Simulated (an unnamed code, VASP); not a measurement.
Nb in VASP and in the unnamed code

```
CELL_PARAMETERS angstrom
-1.66395 1.66395 1.66395
1.66395 -1.66395 1.66395
1.66395 1.66395 -1.66395
ATOMIC_POSITIONS crystal
Nb 0.00000 0.00000 0.00000
```

Alike in both runs: functional LDA; k mesh 8 × 8 × 8; occupations fermi-dirac, width 0.05 eV; non-collinear spin, spin-orbit coupling.

|  | VASP | unnamed code |
| --- | --- | --- |
| version | VASP 6.6.1 | unnamed code |
| potentials or method | VASP PAW LDA potentials, release 64 (Nb_sv), cutoff 500 eV | all-electron LAPW, relativistic spinors |
| task | single point | band structure |

```csv
,VASP,unnamed code,unnamed code less VASP
pressure (GPa),-12.0,-11.8,+0.19
```

LDA's correlation is that of Perdew and Zunger in VASP and of Perdew and Wang (1992) in the unnamed code. The unnamed code ran all-electron here, and VASP with PAW potentials.

Noted on the unnamed code's run: the k mesh is thin for a metal, which can move the energy by tens of meV per atom.

How long it took:

- unnamed code: 32 s of wall time on 1 thread of an Arm Neoverse V1, started by `dft run input.yaml --threads 1 --pin off --max-ram 3072MiB --backend cpu --events-out ev --progress --plain --runs-dir out`.

Each time is that of a single run on a shared host, so it is rough. A time includes anything else that the run computed. The unnamed code was a development build.
